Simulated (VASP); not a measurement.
Na: relaxation of cell and atoms with PBEsol

Crystal: Na.

```
CELL_PARAMETERS angstrom
0.00000 1.60382 1.60382
1.60382 0.00000 1.60382
1.60382 1.60382 0.00000
ATOMIC_POSITIONS crystal
Na 0.00000 0.00000 0.00000
```

This isn't the form of Na at room conditions, which is bcc.

```json
{
 "Program": "VASP 6.6.1",
 "Task": "relaxation of cell and atoms",
 "Functional": "PBEsol",
 "Potentials or basis": "VASP PAW PBE potentials, release 64 (Na_pv)",
 "Cutoff": "500 eV",
 "k mesh": "22 × 22 × 22",
 "Occupations": "gaussian, width 0.1 eV",
 "Spin": "no spin polarisation",
 "Target pressure": "300 GPa",
 "Dipole correction": "no",
 "Further INCAR settings": "ALGO = Normal; EDIFF = 1e-07; IBRION = 2; EDIFFG = -0.004; NSW = 70; ISIF = 3"
}
```

The relaxed volume is 7.10 Å³/atom. The relaxed cell is a = 2.157 Å, b = 2.157 Å, c = 2.157 Å, α = 60.00°, β = 60.00°, γ = 60.00°. The space group after relaxing (to 0.1 Å) is Fm-3m (No. 225), the energy change on relaxing (the run minimises the enthalpy) is +1768.8 meV/atom and the ionic steps are 5. The pressure after relaxing is 300.0 GPa. The band gap on the k mesh is zero (an odd number of electrons rules out a gap without spin polarisation).

The path:
| step | energy change (eV) | largest force (eV/Å) | pressure (GPa) | volume (Å³) |
| --- | --- | --- | --- | --- |
| 1 | 0.0000 | 0.0000 | 200.74 | 8.25 |
| 2 | 18.2511 | 0.0000 | 1695.62 | 3.53 |
| 3 | 1.2358 | 0.0000 | 268.85 | 7.40 |
| 4 | 1.6110 | 0.0000 | 290.68 | 7.18 |
| 5 | 1.7688 | 0.0000 | 300.02 | 7.10 |

Final structure:
```cif
data_structure
_symmetry_space_group_name_H-M 'P 1'
_symmetry_Int_Tables_number 1
_cell_length_a 2.1573
_cell_length_b 2.1573
_cell_length_c 2.1573
_cell_angle_alpha 60.000
_cell_angle_beta 60.000
_cell_angle_gamma 60.000
_cell_volume 7.10
loop_
_atom_site_label
_atom_site_type_symbol
_atom_site_fract_x
_atom_site_fract_y
_atom_site_fract_z
_atom_site_occupancy
Na1 Na 0.00000 0.00000 0.00000 1
```

Levels at points of the mesh, in eV from the Fermi level:
```
           k point  band 1  band 2  band 3  band 4  band 5  band 6  band 7
(0.00, 0.00, 0.00)  -28.36  -28.36  -28.36   -8.75   23.28   23.28   23.28
(0.50, 0.00, 0.00)  -31.85  -28.69  -28.69    1.50    2.00   20.44   24.75
(0.50, 0.50, 0.00)  -31.44  -29.38  -29.38    1.30    5.89    8.96   20.90
```

Wall time 88 s on 1 thread of Intel Xeon 8481C (shared host), peak memory 0.13 GiB.

Caveat: the cell is relaxed towards a set pressure, so the run minimises the enthalpy, not the energy; the PAW data sets were made with another functional, which shifts forces and pressure a little.
